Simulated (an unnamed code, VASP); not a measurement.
**Two plane-wave programs on Si**

INCAR

```
SYSTEM = Si
ALGO = Normal
EDIFF = 1E-6
ENCUT = 520
ISIF = 2
ISMEAR = 0
LASPH = .True.
LCHARG = .True.
LELF = .True.
LREAL = .False.
LVHAR = .True.
LWAVE = .False.
NBANDS = 26
NELM = 100
PREC = Accurate
SIGMA = 0.15
```

The input KPOINTS:

```
k-points
0
Gamma
  12 12 12
  0 0 0
```

POSCAR

```
Si
1.0
    4.6594203132      2.6901175721      1.8589531703
   -4.6594203132      2.6901175721      1.8589531703
    0.0000000000     -5.3802351441      1.8589531703
Si
8
Direct
    0.0222754768      0.7115080424      0.5226613426
    0.9761878384      0.2686846270      0.4717858144
    0.7290120892      0.7290120892      0.7290120892
    0.2686846270      0.4717858144      0.9761878384
    0.4717858144      0.9761878384      0.2686846270
    0.7115080424      0.5226613426      0.0222754768
    0.2978847690      0.2978847690      0.2978847690
    0.5226613426      0.0222754768      0.7115080424
```

Input for the unnamed code:

```yaml
crystal:
  lattice:
    - [4.6594203132, 2.6901175721, 1.8589531703]
    - [-4.6594203132, 2.6901175721, 1.8589531703]
    - [0.0, -5.3802351441, 1.8589531703]
  atoms:
    - { symbol: Si, position: [0.0222754768, 0.7115080424, 0.5226613426] }
    - { symbol: Si, position: [0.9761878384, 0.268684627, 0.4717858144] }
    - { symbol: Si, position: [0.7290120892, 0.7290120892, 0.7290120892] }
    - { symbol: Si, position: [0.268684627, 0.4717858144, 0.9761878384] }
    - { symbol: Si, position: [0.4717858144, 0.9761878384, 0.268684627] }
    - { symbol: Si, position: [0.7115080424, 0.5226613426, 0.0222754768] }
    - { symbol: Si, position: [0.297884769, 0.297884769, 0.297884769] }
    - { symbol: Si, position: [0.5226613426, 0.0222754768, 0.7115080424] }
basis:
  ecutwfc: 420
kpoints:
  mp_grid: { grid: [12, 12, 12] }
hamiltonian:
  xc: lda
scf:
  occupations: { method: gaussian, width: 0.15 }
output:
  forces: true
  stress: true
  eigenvalues: true
```

Change from the starting cell: mode 4 (122.7 1/cm) frozen in, largest displacement +0.075 Å.

Alike in both runs: task single point; functional LDA; k mesh 12 × 12 × 12; occupations gaussian, width 0.15 eV; no spin polarisation.

```csv
,VASP,unnamed code
version,VASP 6.6.1,unnamed code
potentials or method,"VASP PAW LDA potentials, release 64 (Si)","scalar-relativistic, plane waves, PAW"
plane-wave cutoff (eV),520,420
valence electrons in the cell,32,32
```

```tsv
	VASP	unnamed code	unnamed code less VASP
gap on the k mesh at the Fermi level (eV)	none	none	-
pressure (GPa)	-0.1	-0.1	-0.05
rms of the force components (eV/Å)	0.054	0.053	-0.0007
```

LDA's correlation is that of Perdew and Zunger in VASP and of Perdew and Wang (1992) in the unnamed code. Atom by atom the forces differ by 0.004 eV/Å (rms over components). A gap of «none» marks a metal or a gap that the smearing closes.

Time and hardware:

- unnamed code: 28 s of wall time on 2 threads of a virtual AMD Turin (Zen 5), started by `dft run input.yaml --threads 2 --pin off --max-ram 5120MiB --backend cpu --events-out ev --progress --plain --runs-dir out`.

Each time is that of a single run on a shared host, so it is rough. A time includes anything else that the run computed. The unnamed code was a development build.
